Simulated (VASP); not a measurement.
# Br (P6_3/mmc) in VASP: further runs

The runs below take Br through single point, relaxation of shape and atoms at fixed volume, with PBEsol.

All numbers are computed with VASP 6.6.1; they aren't measurements. Logs are shortened: lines on timing, memory, paths and dates and some standing lists are left out, and cuts for length are marked.

## (1) The cell of the first run

The structure is hexagonal, space group P6_3/mmc (No. 194). The conventional cell has a = 2.496 Å, b = 2.496 Å, c = 4.326 Å, α = 90.00°, β = 90.00°, γ = 120.00°. Within 3.3 Å of Br (site symmetry -6m2) lie 12 Br at 2.50 to 2.60 Å.

## (2) Single point, PBEsol

Contents of INCAR:

```
SYSTEM = Br
PREC = Accurate
ENCUT = 500
EDIFF = 1E-6
ISMEAR = -1
SIGMA = 0.1
LREAL = .FALSE.
LASPH = .TRUE.
NELM = 120
ALGO = Normal
ISIF = 2
LWAVE = .FALSE.
LCHARG = .FALSE.
GGA = PS
NBANDS = 14
GGA_COMPAT = .FALSE.
```

Contents of KPOINTS:

```
regular mesh
0
G
  14 14 8
  0 0 0
```

Contents of POSCAR:

```
Br
1.0
    2.4962397257      0.0000000000      0.0000000000
   -1.2481198628      2.1618070164      0.0000000000
    0.0000000000      0.0000000000      4.3258098360
Br
2
Direct
    0.3333333333      0.6666666667      0.2500000000
    0.6666666667      0.3333333333      0.7500000000
```

Potentials or basis: VASP PAW PBE potentials, release 64 (Br).

On the command line:

```
cat potpaw_PBE.64/Br/POTCAR > POTCAR
mpirun -np 1 vasp_std > vasp.out
```

OUTCAR:

```text
SYSTEM = Br
   PREC = Accurate
   ENCUT = 500
   EDIFF = 1E-6
   ISMEAR = -1
   LREAL = .FALSE.
   LASPH = .TRUE.
   NELM = 120
   ISIF = 2
   GGA = PS

 ion  position               nearest neighbor table
   1  0.333  0.667  0.250-   2 2.60   2 2.60   2 2.60   2 2.60   2 2.60   2 2.60
   2  0.667  0.333  0.750-   1 2.60   1 2.60   1 2.60   1 2.60   1 2.60   1 2.60

  LATTYP: Found a hexagonal cell.
 ALAT       =     2.4962397257
 C/A-ratio  =     1.7329304519

  Lattice vectors:

 A1 = (   2.4962397257,   0.0000000000,   0.0000000000)
 A2 = (  -1.2481198628,   2.1618070164,   0.0000000000)
 A3 = (   0.0000000000,   0.0000000000,   4.3258098360)

Analysis of symmetry for initial positions (statically):
=====================================================================
 Subroutine PRICEL returns:
 Original cell was already a primitive cell.

 Routine SETGRP: Setting up the symmetry group for a
 hexagonal supercell.

 Subroutine GETGRP returns: Found 24 space group operations
 (whereof 12 operations were pure point group operations)
 out of a pool of 24 trial point group operations.

The static configuration has the point symmetry D_3d.
 The point group associated with its full space group is D_6h.

Analysis of symmetry for dynamics (positions and initial velocities):
=====================================================================
 Subroutine PRICEL returns:
 Original cell was already a primitive cell.

 Routine SETGRP: Setting up the symmetry group for a
 hexagonal supercell.

 Subroutine GETGRP returns: Found 24 space group operations
 (whereof 12 operations were pure point group operations)
 out of a pool of 24 trial point group operations.

The dynamic configuration has the point symmetry D_3d.
 The point group associated with its full space group is D_6h.

 Subroutine INISYM returns: Found 24 space group operations
 (whereof 12 operations are pure point group operations),
 and found     1 'primitive' translations

----------------------------------------------------------------------------------------

                                     Primitive cell

  volume of cell :      23.3438

  direct lattice vectors                    reciprocal lattice vectors
     2.496239726  0.000000000  0.000000000     0.400602550  0.231287990  0.000000000
    -1.248119863  2.161807016  0.000000000     0.000000000  0.462575980  0.000000000
     0.000000000  0.000000000  4.325809836     0.000000000  0.000000000  0.231170587

  length of vectors
     2.496239726  2.496239726  4.325809836     0.462575980  0.462575980  0.231170587

  position of ions in fractional coordinates (direct lattice)
     0.333333333  0.666666667  0.250000000
     0.666666667  0.333333333  0.750000000

  ion indices of the primitive-cell ions
   primitive index   ion index
                 1           1
                 2           2

----------------------------------------------------------------------------------------

 KPOINTS: regular mesh

Automatic generation of k-mesh.
 Grid dimensions read from file:
 generate k-points for:   14   14    8

 Generating k-lattice:

  Cartesian coordinates                     Fractional coordinates (reciprocal lattice)
     0.028614468  0.016520571  0.000000000     0.071428571  0.000000000  0.000000000
     0.000000000  0.033041141  0.000000000     0.000000000  0.071428571  0.000000000
     0.000000000  0.000000000  0.028896323     0.000000000  0.000000000  0.125000000

  Length of vectors
     0.033041141  0.033041141  0.028896323

  Shift w.r.t. Gamma in fractional coordinates (k-lattice)
     0.000000000  0.000000000  0.000000000

 Subroutine IBZKPT returns following result:
 ===========================================

 Found    120 irreducible k-points:

 Following reciprocal coordinates:
            Coordinates               Weight
  0.000000  0.000000  0.000000      1.000000
  0.071429  0.000000  0.000000      6.000000
  0.142857  0.000000  0.000000      6.000000
  0.214286  0.000000  0.000000      6.000000
  0.285714  0.000000  0.000000      6.000000
  0.357143  0.000000  0.000000      6.000000
[... 16 lines left out ...]
  0.285714  0.285714  0.000000      6.000000
  0.357143  0.285714  0.000000      6.000000
 [... further k-points ...]
   k-points           NKPTS =    120   k-points in BZ     NKDIM =    120   number of bands    NBANDS=     14
   number of dos      NEDOS =    301   number of ions     NIONS =      2
   total plane-waves  NPLWV =  10368
   dimension x,y,z NGX =    18 NGY =   18 NGZ =   32
   dimension x,y,z NGXF=    36 NGYF=   36 NGZF=   64
   ions per type =               2
   NGX,Y,Z   is equivalent  to a cutoff of  11.99, 11.99, 12.30 a.u.
   NGXF,Y,Z  is equivalent  to a cutoff of  23.98, 23.98, 24.60 a.u.
 SYSTEM =  Br
   PREC   = accura    normal or accurate (medium, high low for compatibility)
   ISTART =      0    job   : 0-new  1-cont  2-samecut
   ICHARG =      2    charge: 1-file 2-atom 10-const
   ISPIN  =      1    spin polarized calculation?
   LNONCOLLINEAR =      F non collinear calculations
   LSORBIT =      F    spin-orbit coupling
   LASPH  =      T    aspherical Exc in radial PAW
   ENCUT  =  500.0 eV  36.75 Ry    6.06 a.u.   4.55  4.55  7.89*2*pi/ulx,y,z
   NELM   =    120;   NELMIN=  2; NELMDL= -5     # of ELM steps
   EDIFF  = 0.1E-05   stopping-criterion for ELM
   LREAL  =      F    real-space projection
   EDIFFG = 0.1E-04   stopping-criterion for IOM
   NSW    =      0    number of steps for IOM
   IBRION =     -1    ionic relax: 0-MD 1-quasi-New 2-CG
   NFREE  =      0    steps in history (QN), initial steepest desc. (CG)
   ISIF   =      2    stress and relaxation
   ISYM   =      2    0-nonsym 1-usesym 2-fastsym
   POTIM  = 0.5000    time-step for ionic-motion
   TEBEG  =    0.0;   TEEND  =   0.0 temperature during run
   PSTRESS=    0.0 pullay stress
   NELECT =      14.0000    total number of electrons
   NUPDOWN=      -1.0000    fix difference up-down
   EMIN   =  10.00;   EMAX   =-10.00  energy-range for DOS
   EFERMI =   0.00;   METHOD = LEGACY
   ISMEAR =    -1;   SIGMA  =   0.10  broadening in eV -4-tet -1-fermi 0-gaus
   EFERMI_NEDOS =   21; number of points for ismear=-14 and -15
   IALGO  =     38    algorithm
   IMIX   =      4    mixing-type and parameters
     AMIX     =   0.40;   BMIX     =  1.00
     AMIX_MAG =   1.60;   BMIX_MAG =  1.00
  volume/ion in A,a.u.               =      11.67        78.77
  Fermi-wavevector in a.u.,A,eV,Ry     =   1.380577  2.608912 25.932607  1.905993
  Thomas-Fermi vector in A             =   2.505441
   LORBIT       =      0    0 simple, 1 ext, 2 COOP (PROOUT), +10 PAW based schemes
   GGA     = PS    functional components
   LHFCALC =     F    Hartree Fock is set to
   AEXX    =    0.0000 exact exchange contribution
   IVDW    =     0    specifies the selected vdW correction
   LEPSILON=     F    determine dielectric tensor
   LRPA    =     F    only Hartree local field effects (RPA)
 non-spin polarized calculation
  energy-cutoff  :      500.00
  volume of cell :       23.34
 maximum number of plane-waves:       614
   NGX =  9   NGY =  9   NGZ = 15

 number of electron      14.0000002 magnetization

 Free energy of the ion-electron system (eV)
  ---------------------------------------------------
  ext. energy  EPLUGINS =         0.00000000
  ---------------------------------------------------
  free energy    TOTEN  =         3.95830427 eV

  energy without entropy =        3.98708203  energy(sigma->0) =        3.97269315

 E-fermi :  14.1031     XC(G=0): -13.5578

 val. band max:       14.0631930058   @ k =   0.2857   0.2143   0.3750
 cond. band min:      14.1212812984   @ k =   0.2857   0.0714   0.1250
 fundamental gap:      0.0580882926
 Fermi energy:        14.1031063215

 k-point     1 :       0.0000    0.0000    0.0000
  band No.  band energies     occupation
      1     -10.4726      2.00000
      2      -5.0080      2.00000
      3       0.5942      2.00000
      4      16.5773      0.00000
      5      16.5773      0.00000
      6      16.9119      0.00000
      7      18.5524      0.00000
      8      18.5524      0.00000
      9      24.6347      0.00000
     10      24.8624      0.00000
     11      26.9362      0.00000
     12      26.9362      0.00000
     13      29.1375      0.00000
     14      29.1375      0.00000

 k-point     2 :       0.0714    0.0000    0.0000
  band No.  band energies     occupation
      1     -10.3156      2.00000
      2      -4.8608      2.00000
      3       0.7508      2.00000
      4      15.1278      0.00007
      5      16.0089      0.00000
      6      16.8849      0.00000
      7      17.7939      0.00000
      8      18.5593      0.00000
      9      24.5285      0.00000
     10      25.3084      0.00000
     11      26.4682      0.00000
     12      27.2591      0.00000
     13      28.7579      0.00000
     14      29.3755      0.00000

 k-point     3 :       0.1429    0.0000    0.0000
  band No.  band energies     occupation
      1      -9.8459      2.00000
      2      -4.4231      2.00000
      3       1.2184      2.00000
      4      12.2479      2.00000
      5      14.8936      0.00074
      6      15.8336      0.00000
      7      16.7143      0.00000
      8      18.1977      0.00000
      9      22.7453      0.00000
     10      25.8380      0.00000
     11      26.4749      0.00000
     12      27.1261      0.00000
     13      28.5380      0.00000
     14      29.2062      0.00000
[... 324 lines left out ...]
 k-point    23 :       0.2857    0.2857    0.0000
  band No.  band energies     occupation
      1      -3.4650      2.00000
      2      -0.9285      2.00000
      3       3.6663      2.00000
      4       4.6021      2.00000
      5       7.4477      2.00000
      6       7.5181      2.00000
      7       8.7657      2.00000
      8      10.6470      2.00000
      9      16.8842      0.00000
     10      28.1030      0.00000
     11      29.0627      0.00000
     12      29.7508      0.00000
     13      31.4150      0.00000
     14      32.1741      0.00000

 k-point    24 :       0.3571    0.2857    0.0000
  band No.  band energies     occupation
      1      -2.3838      2.00000
      2      -1.5185      2.00000
      3       3.0922      2.00000
      4       5.7774      2.00000
      5       6.1019      2.00000
      6       8.2213      2.00000
      7       8.4965      2.00000
      8       9.6842      2.00000
      9      16.3960      0.00000
     10      29.1362      0.00000
     11      29.3426      0.00000
     12      30.4169      0.00000
     13      31.7330      0.00000
     14      32.6354      0.00000

 [... further k-points ...]

------------------------ aborting loop because EDIFF is reached ----------------------------------------

  FORCE on cell =-STRESS in cart. coord.  units (eV):
  Direction    XX          YY          ZZ          XY          YZ          ZX
  --------------------------------------------------------------------------------------
  -------------------------------------------------------------------------------------
  Total       24.1201331     24.1201331     24.1116140      0.0000000     -0.0000000      0.0000000
  in kB     1655.4636375   1655.4636375   1654.8789401      0.0000000     -0.0000000      0.0000000
  external PRESSURE =    1655.2687384 kB  Pullay stress =       0.0000000 kB

 VOLUME and BASIS-vectors are now :
 -----------------------------------------------------------------------------
  energy-cutoff  :      500.00
  volume of cell :       23.34
      direct lattice vectors                 reciprocal lattice vectors
     2.496239726  0.000000000  0.000000000     0.400602550  0.231287990  0.000000000
    -1.248119863  2.161807016  0.000000000     0.000000000  0.462575980  0.000000000
     0.000000000  0.000000000  4.325809836     0.000000000  0.000000000  0.231170587

 POSITION                                       TOTAL-FORCE (eV/Angst)
 -----------------------------------------------------------------------------------
     -0.00000      1.44120      1.08145        -0.000000      0.000000      0.000000
      1.24812      0.72060      3.24436         0.000000     -0.000000      0.000000
 -----------------------------------------------------------------------------------
    total drift:                                0.000000     -0.000000      0.000000

  FREE ENERGIE OF THE ION-ELECTRON SYSTEM (eV)
  ---------------------------------------------------
  free  energy   TOTEN  =         3.9583042670 eV

  energy  without entropy=        3.9870820284  energy(sigma->0) =        3.97269315
```

Wall time 21 s (1 thread of Intel Xeon (Emerald Rapids), shared host); peak memory 0.15 GiB.

Results:

```
Free energy            : 3.9583 eV
Pressure               : 165.5 GPa
Band gap on the k mesh : zero (bands 7 and 8 overlap by 8.87 eV)
```

Caveat: the cell stands under pressure; the PAW data sets were made with another functional, which shifts forces and pressure a little.

## (3) Single point, PBEsol

This run uses another cell than the first one, of 23.86 Å³/atom.

Contents of INCAR:

```
SYSTEM = Br
ALGO = Normal
EDIFF = 1E-6
ENCUT = 500
GGA = PS
GGA_COMPAT = .False.
ISIF = 2
ISMEAR = -1
LASPH = .True.
LCHARG = .False.
LREAL = .False.
LWAVE = .False.
NBANDS = 14
NELM = 120
PREC = Accurate
SIGMA = 0.1
```

Contents of KPOINTS:

```
k-points
0
Gamma
  14 14 8
  0 0 0
```

Contents of POSCAR:

```
Br
1.0
    3.5841424329      0.0000000001      0.0000000000
   -1.7920712165      3.1039583977      0.0000000000
    0.0000000000      0.0000000000      4.2898765823
Br
2
Direct
    0.3333333333      0.6666666667      0.2500000000
    0.6666666667      0.3333333333      0.7500000000
```

Potentials or basis: VASP PAW PBE potentials, release 64 (Br).

On the command line:

```
cat potpaw_PBE.64/Br/POTCAR > POTCAR
mpirun -np 1 vasp_std > vasp.out
```

Run time: 41 s. Hardware: 1 thread of Intel Xeon 8481C, shared host; peak memory 0.2 GiB.

The run converged. Its results:

```
Free energy            : -2.8264 eV
Pressure               : 3.1 GPa
Band gap on the k mesh : zero (bands 7 and 8 overlap by 2.06 eV)
```

Levels at points of the mesh, in eV from the Fermi level:
```tsv
k point	band 5	band 6	band 7	band 8	band 9	band 10
(0.00, 0.00, 0.00)	-2.00	-0.01	-0.01	1.45	5.66	7.24
(0.50, 0.00, 0.00)	-3.28	-2.37	-1.55	0.37	5.47	9.34
(0.00, 0.00, 0.50)	-1.03	-1.03	-1.03	-1.03	8.56	8.56
(0.50, 0.00, 0.50)	-1.82	-1.82	-0.01	-0.01	7.90	7.90
```

Caveat: the cell stands under pressure; the PAW data sets were made with another functional, which shifts forces and pressure a little.

(Part 1 of 2 ends here.)

The gap in the log of VASP goes by the Fermi energy; the results here count the filled bands.